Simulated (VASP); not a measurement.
# CO2 (Pbca) in VASP: notebook

Runs on CO2. Level: PBEsol. Tasks: single point.

Program: VASP 6.6.1. These are calculated values, not measurements. Logs are shortened: lines on timing, memory, paths and dates and some standing lists are left out, and cuts for length are marked.

## Step 1: The cell of the first run

Symmetry: Pbca, No. 61, orthorhombic system. The conventional cell has a = 5.481 Å, b = 5.800 Å, c = 6.235 Å, α = 90.00°, β = 90.00°, γ = 90.00°. C (site symmetry -1) has 2 O at 1.18 Å within 1.6 Å. Within 1.6 Å of O (site symmetry 1) lie 1 C at 1.18 Å.

## Step 2: Single point, PBEsol (normal strain along x -0.0550, normal strain along z +0.0750)

The input, INCAR:

```
ALGO = Normal
EDIFF = 1E-6
ENCUT = 520
GGA = PS
ISIF = 2
ISMEAR = 0
LASPH = True
LCHARG = False
LREAL = False
LWAVE = False
NBANDS = 44
NELM = 100
PREC = Accurate
SIGMA = 0.05
```

The input, KPOINTS:

```
k-points
0
Gamma
  4 4 4
```

The input, POSCAR:

```
CO2
1.0
    5.4809387015      0.0000000000      0.0000000000
    0.0000000000      5.7999351339      0.0000000000
    0.0000000000      0.0000000000      6.2349302689
C O
4 8
Direct
    0.0000000000      0.0000000000      0.0000000000
    0.5000000000      0.0000000000      0.5000000000
    0.5000000000      0.5000000000      0.0000000000
    0.0000000000      0.5000000000      0.5000000000
    0.1161576883      0.1161576883      0.1161576883
    0.3838423117      0.8838423117      0.6161576883
    0.6161576883      0.3838423117      0.8838423117
    0.8838423117      0.6161576883      0.3838423117
    0.8838423117      0.8838423117      0.8838423117
    0.6161576883      0.1161576883      0.3838423117
    0.3838423117      0.6161576883      0.1161576883
    0.1161576883      0.3838423117      0.6161576883
```

Potentials or basis: VASP PAW PBE potentials, release 64 (C, O).

Launch:

```sh
> cat potpaw_PBE.64/C/POTCAR potpaw_PBE.64/O/POTCAR > POTCAR
> mpirun -np 1 vasp_std > vasp.out
```

OUTCAR:

```text
EDIFF = 1E-6
   ENCUT = 520
   GGA = PS
   ISIF = 2
   ISMEAR = 0
   LASPH = True
   LREAL = False
   NELM = 100
   PREC = Accurate

 ion  position               nearest neighbor table
   1  0.000  0.000  0.000-   5 1.18   9 1.18
   2  0.500  0.000  0.500-   6 1.18  10 1.18
   3  0.500  0.500  0.000-   7 1.18  11 1.18
   4  0.000  0.500  0.500-   8 1.18  12 1.18
   5  0.116  0.116  0.116-   1 1.18
   6  0.384  0.884  0.616-   2 1.18
   7  0.616  0.384  0.884-   3 1.18
   8  0.884  0.616  0.384-   4 1.18
   9  0.884  0.884  0.884-   1 1.18
  10  0.616  0.116  0.384-   2 1.18
  11  0.384  0.616  0.116-   3 1.18
  12  0.116  0.384  0.616-   4 1.18

  LATTYP: Found a simple orthorhombic cell.
 ALAT       =     5.4809387015
 B/A-ratio  =     1.0582010582
 C/A-ratio  =     1.1375661376

  Lattice vectors:

 A1 = (   5.4809387015,   0.0000000000,   0.0000000000)
 A2 = (   0.0000000000,   5.7999351339,   0.0000000000)
 A3 = (   0.0000000000,   0.0000000000,   6.2349302689)

Analysis of symmetry for initial positions (statically):
=====================================================================
 Subroutine PRICEL returns:
 Original cell was already a primitive cell.

 Routine SETGRP: Setting up the symmetry group for a
 simple orthorhombic supercell.

 Subroutine GETGRP returns: Found  8 space group operations
 (whereof  2 operations were pure point group operations)
 out of a pool of  8 trial point group operations.

The static configuration has the point symmetry S_2 .
 The point group associated with its full space group is D_2h.

Analysis of symmetry for dynamics (positions and initial velocities):
=====================================================================
 Subroutine PRICEL returns:
 Original cell was already a primitive cell.

 Routine SETGRP: Setting up the symmetry group for a
 simple orthorhombic supercell.

 Subroutine GETGRP returns: Found  8 space group operations
 (whereof  2 operations were pure point group operations)
 out of a pool of  8 trial point group operations.

The dynamic configuration has the point symmetry S_2 .
 The point group associated with its full space group is D_2h.

[... 124 lines left out ...]
   ISIF   =      2    stress and relaxation
   ISYM   =      2    0-nonsym 1-usesym 2-fastsym
   POTIM  = 0.5000    time-step for ionic-motion
   TEBEG  =    0.0;   TEEND  =   0.0 temperature during run
   PSTRESS=    0.0 pullay stress
   NELECT =      64.0000    total number of electrons
   NUPDOWN=      -1.0000    fix difference up-down
   EMIN   =  10.00;   EMAX   =-10.00  energy-range for DOS
   EFERMI =   0.00;   METHOD = LEGACY
   ISMEAR =     0;   SIGMA  =   0.05  broadening in eV -4-tet -1-fermi 0-gaus
   EFERMI_NEDOS =   21; number of points for ismear=-14 and -15
   IALGO  =     38    algorithm
   IMIX   =      4    mixing-type and parameters
     AMIX     =   0.40;   BMIX     =  1.00
     AMIX_MAG =   1.60;   BMIX_MAG =  1.00
  volume/ion in A,a.u.               =      16.52       111.46
  Fermi-wavevector in a.u.,A,eV,Ry     =   1.123134  2.122416 17.162798  1.261430
  Thomas-Fermi vector in A             =   2.259798
   LORBIT       =      0    0 simple, 1 ext, 2 COOP (PROOUT), +10 PAW based schemes
   GGA     = PS    functional components
   LHFCALC =     F    Hartree Fock is set to
   AEXX    =    0.0000 exact exchange contribution
   IVDW    =     0    specifies the selected vdW correction
   LEPSILON=     F    determine dielectric tensor
   LRPA    =     F    only Hartree local field effects (RPA)
 non-spin polarized calculation
 Gauss-broadening in eV      SIGMA  =   0.05
  energy-cutoff  :      520.00
  volume of cell :      198.20
 maximum number of plane-waves:      5362
 NGX is ok and might be reduce to    42

 number of electron      64.0000003 magnetization

 Free energy of the ion-electron system (eV)
  ---------------------------------------------------
  ext. energy  EPLUGINS =         0.00000000
  ---------------------------------------------------
  free energy    TOTEN  =       -95.32491194 eV

  energy without entropy =      -95.32491194  energy(sigma->0) =      -95.32491194

 E-fermi :  -3.9446     XC(G=0):  -7.4216

 val. band max:       -4.1935399890   @ k =   0.0000   0.0000   0.0000
 cond. band min:       2.3205972520   @ k =   0.0000   0.0000   0.0000
 fundamental gap:      6.5141372410
 Fermi energy:        -3.9445915817

 k-point     1 :       0.0000    0.0000    0.0000
  band No.  band energies     occupation
      1     -24.5944      2.00000
      2     -24.4733      2.00000
      3     -24.4515      2.00000
      4     -24.4319      2.00000
      5     -23.5212      2.00000
      6     -23.5081      2.00000
[... 1117 lines left out ...]
     43       5.0171      0.00000
     44       5.0171      0.00000

 [... further k-points ...]

------------------------ aborting loop because EDIFF is reached ----------------------------------------

  FORCE on cell =-STRESS in cart. coord.  units (eV):
  Direction    XX          YY          ZZ          XY          YZ          ZX
  --------------------------------------------------------------------------------------
  -------------------------------------------------------------------------------------
  Total       -0.7403672     -1.0930198     -1.6302923     -0.0000000      0.0000000      0.0000000
  in kB       -5.9847782     -8.8354551    -13.1785118     -0.0000000      0.0000000      0.0000000
  external PRESSURE =      -9.3329150 kB  Pullay stress =       0.0000000 kB

 VOLUME and BASIS-vectors are now :
 -----------------------------------------------------------------------------
  energy-cutoff  :      520.00
  volume of cell :      198.20
      direct lattice vectors                 reciprocal lattice vectors
     5.480938702  0.000000000  0.000000000     0.182450499  0.000000000  0.000000000
     0.000000000  5.799935134  0.000000000     0.000000000  0.172415721  0.000000000
     0.000000000  0.000000000  6.234930269     0.000000000  0.000000000  0.160386718

 POSITION                                       TOTAL-FORCE (eV/Angst)
 -----------------------------------------------------------------------------------
      0.00000      0.00000      0.00000         0.000000      0.000000     -0.000000
      2.74047      0.00000      3.11747         0.000000      0.000000     -0.000000
      2.74047      2.89997      0.00000         0.000000      0.000000     -0.000000
      0.00000      2.89997      3.11747         0.000000      0.000000     -0.000000
      0.63665      0.67371      0.72424        -0.145746     -0.148579     -0.193316
      2.10382      5.12623      3.84170         0.145746      0.148579     -0.193316
      3.37712      2.22626      5.51070        -0.145746      0.148579      0.193316
      4.84429      3.57367      2.39323         0.145746     -0.148579      0.193316
      4.84429      5.12623      5.51070         0.145746      0.148579      0.193316
      3.37712      0.67371      2.39323        -0.145746     -0.148579      0.193316
      2.10382      3.57367      0.72424         0.145746     -0.148579     -0.193316
      0.63665      2.22626      3.84170        -0.145746      0.148579     -0.193316
 -----------------------------------------------------------------------------------
    total drift:                                0.000000      0.000000      0.000000

  FREE ENERGIE OF THE ION-ELECTRON SYSTEM (eV)
  ---------------------------------------------------
  free  energy   TOTEN  =       -95.3249119448 eV

  energy  without entropy=      -95.3249119448  energy(sigma->0) =      -95.32491194
```

OSZICAR:

```text
N       E                     dE             d eps       ncg     rms          rms(c)
DAV:   1     0.409395835057E+03    0.40940E+03   -0.32817E+04  2376   0.131E+03
DAV:   2    -0.684889403242E+02   -0.47788E+03   -0.46576E+03  3132   0.308E+02
DAV:   3    -0.100741505848E+03   -0.32253E+02   -0.32020E+02  2808   0.844E+01
DAV:   4    -0.101167224673E+03   -0.42572E+00   -0.42362E+00  2724   0.107E+01
DAV:   5    -0.101174638004E+03   -0.74133E-02   -0.74116E-02  2756   0.138E+00    0.184E+01
DAV:   6    -0.958246589396E+02    0.53500E+01   -0.16210E+01  2700   0.211E+01    0.861E+00
DAV:   7    -0.954401466840E+02    0.38451E+00   -0.90626E-01  2692   0.520E+00    0.481E+00
DAV:   8    -0.953352609721E+02    0.10489E+00   -0.62135E-01  2612   0.375E+00    0.933E-01
DAV:   9    -0.953229995982E+02    0.12261E-01   -0.46794E-02  2568   0.120E+00    0.363E-01
DAV:  10    -0.953243956697E+02   -0.13961E-02   -0.10519E-02  2768   0.454E-01    0.844E-02
DAV:  11    -0.953248116555E+02   -0.41599E-03   -0.35245E-04  2876   0.997E-02    0.352E-02
DAV:  12    -0.953249102244E+02   -0.98569E-04   -0.80291E-05  2644   0.450E-02    0.617E-03
DAV:  13    -0.953249115496E+02   -0.13253E-05   -0.32118E-06  2256   0.106E-02    0.196E-03
DAV:  14    -0.953249119448E+02   -0.39516E-06   -0.82488E-07  1648   0.504E-03
   1 F= -.95324912E+02 E0= -.95324912E+02  d E =-.756373E-14
```

It took 2.1 min on 1 thread of Intel Xeon 6975P-C (Granite Rapids), shared host; peak memory 0.37 GiB.

What came out:

| Item | Value |
| --- | --- |
| Free energy | -95.3249 eV |
| Pressure | -0.9 GPa |
| Largest force | 0.284 eV/Å |
| Band gap on the k mesh | 6.51 eV |

Forces on the atoms (eV/Å):
```
C    0.000  0.000  0.000
C    0.000  0.000  0.000
C    0.000  0.000  0.000
C    0.000  0.000  0.000
O   -0.146 -0.149 -0.193
O    0.146  0.149 -0.193
O   -0.146  0.149  0.193
O    0.146 -0.149  0.193
O    0.146  0.149  0.193
O   -0.146 -0.149  0.193
O    0.146 -0.149 -0.193
O   -0.146  0.149 -0.193
```

Levels at points of the mesh, in eV from the valence-band top:
| k point | band 28 | band 29 | band 30 | band 31 | band 32 | band 33 | band 34 | band 35 | band 36 | band 37 |
| --- | --- | --- | --- | --- | --- | --- | --- | --- | --- | --- |
| (0.00, 0.00, 0.00) | -0.24 | -0.23 | -0.21 | -0.18 | 0.00 | 6.51 | 7.77 | 7.95 | 7.96 | 7.96 |
| (0.50, 0.00, 0.00) | -0.33 | -0.29 | -0.29 | -0.18 | -0.18 | 7.90 | 7.90 | 8.01 | 8.01 | 8.15 |
| (0.00, 0.50, 0.00) | -0.36 | -0.29 | -0.29 | -0.13 | -0.13 | 7.76 | 7.76 | 7.92 | 7.92 | 8.16 |
| (0.50, 0.50, 0.00) | -0.33 | -0.29 | -0.29 | -0.29 | -0.29 | 7.81 | 7.81 | 7.81 | 7.81 | 8.45 |
| (0.00, 0.00, 0.50) | -0.37 | -0.33 | -0.33 | -0.11 | -0.11 | 7.72 | 7.72 | 7.85 | 7.85 | 8.07 |
| (0.50, 0.00, 0.50) | -0.38 | -0.24 | -0.24 | -0.24 | -0.24 | 7.86 | 7.86 | 7.86 | 7.86 | 8.38 |
| (0.00, 0.50, 0.50) | -0.33 | -0.29 | -0.29 | -0.29 | -0.29 | 7.84 | 7.84 | 7.84 | 7.84 | 8.35 |
| (0.50, 0.50, 0.50) | -0.39 | -0.26 | -0.26 | -0.26 | -0.26 | 7.85 | 7.85 | 7.85 | 7.85 | 8.57 |

Caveat: the cell differs from its parent crystal (normal strain along x -0.0550, normal strain along z +0.0750); this functional lacks dispersion, which holds the molecules together, so the pressure and a relaxed volume are unreliable; the PAW data sets were made with another functional, which shifts forces and pressure a little. A k mesh can miss the band edges.

## Step 3: Single point, PBEsol (normal strain along x -0.1100, normal strain along z +0.1500)

The input, INCAR:

```
SYSTEM = CO2
PREC = Accurate ; ENCUT = 520
EDIFF = 1E-6 ; ISMEAR = 0
SIGMA = 0.05 ; LREAL = .FALSE.
LASPH = .TRUE. ; NELM = 80
ALGO = Normal ; ISIF = 2
LWAVE = .FALSE. ; LCHARG = .FALSE.
GGA = PS ; NBANDS = 44
```

The input, KPOINTS:

```
Automatic mesh
0
G
  4 4 4
  0 0 0
```

POSCAR: that of step 2 with these lines changed.

```diff
@@ -2,5 +2,5 @@
 1.0
-    5.4809387015      0.0000000000      0.0000000000
+    5.1619422692      0.0000000000      0.0000000000
     0.0000000000      5.7999351339      0.0000000000
-    0.0000000000      0.0000000000      6.2349302689
+    0.0000000000      0.0000000000      6.6699254040
 C O
```

Potentials or basis: VASP PAW PBE potentials, release 64 (C, O).

Launch:

```sh
> cat potpaw_PBE.64/C/POTCAR potpaw_PBE.64/O/POTCAR > POTCAR
> mpirun -np 1 vasp_std > vasp.out
```

It took 1.9 min on 1 thread of Intel Xeon 6975P-C (Granite Rapids), shared host; peak memory 0.37 GiB.

It converged, with:

```yaml
Free_energy: -95.1795 eV
Pressure: -3.9 GPa
Largest_force: 1.525 eV/Å
Band_gap_on_the_k_mesh: 6.33 eV
```

Forces on the atoms (eV/Å):
```
C    0.000  0.000  0.000
C    0.000  0.000  0.000
C    0.000  0.000  0.000
C    0.000  0.000  0.000
O   -0.756 -0.837 -1.026
O    0.756  0.837 -1.026
O   -0.756  0.837  1.026
O    0.756 -0.837  1.026
O    0.756  0.837  1.026
O   -0.756 -0.837  1.026
O    0.756 -0.837 -1.026
O   -0.756  0.837 -1.026
```

Stress tensor (GPa, compression positive):
```
-2.65  0.00  0.00
 0.00 -3.70  0.00
 0.00  0.00 -5.41
```

Levels at points of the mesh, in eV from the valence-band top:
| k point | band 29 | band 30 | band 31 | band 32 | band 33 | band 34 | band 35 | band 36 |
| --- | --- | --- | --- | --- | --- | --- | --- | --- |
| (0.00, 0.00, 0.00) | -0.29 | -0.28 | -0.26 | 0.00 | 6.33 | 7.42 | 7.57 | 7.72 |
| (0.50, 0.00, 0.00) | -0.31 | -0.31 | -0.25 | -0.25 | 7.70 | 7.70 | 7.77 | 7.77 |
| (0.00, 0.50, 0.00) | -0.31 | -0.31 | -0.17 | -0.17 | 7.45 | 7.45 | 7.75 | 7.75 |
| (0.50, 0.50, 0.00) | -0.32 | -0.32 | -0.32 | -0.32 | 7.54 | 7.54 | 7.54 | 7.54 |
| (0.00, 0.00, 0.50) | -0.39 | -0.39 | -0.15 | -0.15 | 7.39 | 7.39 | 7.60 | 7.60 |
| (0.50, 0.00, 0.50) | -0.24 | -0.24 | -0.24 | -0.24 | 7.66 | 7.66 | 7.66 | 7.66 |
| (0.00, 0.50, 0.50) | -0.33 | -0.33 | -0.33 | -0.33 | 7.61 | 7.61 | 7.61 | 7.61 |
| (0.50, 0.50, 0.50) | -0.25 | -0.25 | -0.25 | -0.25 | 7.60 | 7.60 | 7.60 | 7.60 |

Caveat: the cell differs from its parent crystal (normal strain along x -0.1100, normal strain along z +0.1500); the cell stands under tension; this functional lacks dispersion, which holds the molecules together, so the pressure and a relaxed volume are unreliable; the PAW data sets were made with another functional, which shifts forces and pressure a little. A k mesh can miss the band edges.

## Step 4: Single point, PBEsol (normal strain along x +0.1100, normal strain along z -0.0750)

The input, INCAR:

```
PREC = Accurate
ENCUT = 520
EDIFF = 1E-7
ISMEAR = 0
SIGMA = 0.05
LREAL = False
LASPH = True
NELM = 80
ALGO = Normal
ISIF = 2
LWAVE = False
LCHARG = True
GGA = PS
LELF = True
LVHAR = True
NBANDS = 44
```

The input, KPOINTS:

```
Automatic mesh
0
Gamma
  4 4 4
```

POSCAR: that of step 3 with these lines changed.

```diff
@@ -2,5 +2,5 @@
 1.0
-    5.1619422692      0.0000000000      0.0000000000
+    6.4379279986      0.0000000000      0.0000000000
     0.0000000000      5.7999351339      0.0000000000
-    0.0000000000      0.0000000000      6.6699254040
+    0.0000000000      0.0000000000      5.3649399989
 C O
```

Launch:

```sh
> cat potpaw_PBE.64/C/POTCAR potpaw_PBE.64/O/POTCAR > POTCAR
> mpirun -np 1 vasp_std > vasp.out
```

Run time: 92 s. Hardware: 1 thread of Intel Xeon 6975P-C (Granite Rapids), shared host; peak memory 0.38 GiB.

It converged, with:

```yaml
Free_energy: -95.2522 eV
Pressure: -2.7 GPa
Largest_force: 1.034 eV/Å
Band_gap_on_the_k_mesh: 6.39 eV
```

Forces on the atoms (eV/Å):
```
C    0.000  0.000  0.000
C    0.000  0.000  0.000
C    0.000  0.000  0.000
C    0.000  0.000  0.000
O   -0.663 -0.605 -0.513
O    0.663  0.605 -0.513
O   -0.663  0.605  0.513
O    0.663 -0.605  0.513
O    0.663  0.605  0.513
O   -0.663 -0.605  0.513
O    0.663 -0.605 -0.513
O   -0.663  0.605 -0.513
```

Stress tensor (GPa, compression positive):
```
-3.77  0.00  0.00
 0.00 -2.63  0.00
 0.00  0.00 -1.81
```

Levels at points of the mesh, in eV from the valence-band top:
| k point | band 29 | band 30 | band 31 | band 32 | band 33 | band 34 | band 35 | band 36 |
| --- | --- | --- | --- | --- | --- | --- | --- | --- |
| (0.00, 0.00, 0.00) | -0.27 | -0.24 | -0.22 | 0.00 | 6.39 | 7.60 | 7.69 | 7.76 |
| (0.50, 0.00, 0.00) | -0.36 | -0.36 | -0.11 | -0.11 | 7.53 | 7.53 | 7.62 | 7.62 |
| (0.00, 0.50, 0.00) | -0.33 | -0.33 | -0.20 | -0.20 | 7.76 | 7.76 | 7.78 | 7.78 |
| (0.50, 0.50, 0.00) | -0.31 | -0.31 | -0.31 | -0.31 | 7.71 | 7.71 | 7.71 | 7.71 |
| (0.00, 0.00, 0.50) | -0.31 | -0.31 | -0.22 | -0.22 | 7.63 | 7.63 | 7.95 | 7.95 |
| (0.50, 0.00, 0.50) | -0.28 | -0.28 | -0.28 | -0.28 | 7.68 | 7.68 | 7.68 | 7.68 |
| (0.00, 0.50, 0.50) | -0.27 | -0.27 | -0.27 | -0.27 | 7.67 | 7.67 | 7.67 | 7.67 |
| (0.50, 0.50, 0.50) | -0.26 | -0.26 | -0.26 | -0.26 | 7.70 | 7.70 | 7.70 | 7.70 |

Caveat: the cell differs from its parent crystal (normal strain along x +0.1100, normal strain along z -0.0750); this functional lacks dispersion, which holds the molecules together, so the pressure and a relaxed volume are unreliable; the PAW data sets were made with another functional, which shifts forces and pressure a little. A k mesh can miss the band edges.

## Step 5: The runs side by side

```tsv
cell	gap on the mesh (eV)	pressure (GPa)	largest force (eV/Å)
a = 5.481, b = 5.800, c = 6.235 Å, 12 atoms	6.51	-0.9	0.28
a = 5.162, b = 5.800, c = 6.670 Å, 12 atoms	6.33	-3.9	1.52
a = 6.438, b = 5.800, c = 5.365 Å, 12 atoms	6.39	-2.7	1.03
```

Alike in all rows: task single point; level PBEsol; potentials or basis VASP PAW PBE potentials, release 64 (C, O); no spin polarisation; k mesh 4 × 4 × 4; cutoff (eV) 520; smearing gaussian 0.05 eV.

Caveats: this functional lacks dispersion, which holds the molecules together, so the pressure and a relaxed volume are unreliable; the PAW data sets were made with another functional, which shifts forces and pressure a little; the cell stands under tension (at least some runs).

Total energies depend on the potentials used, so only differences within one code and one set of settings carry meaning.
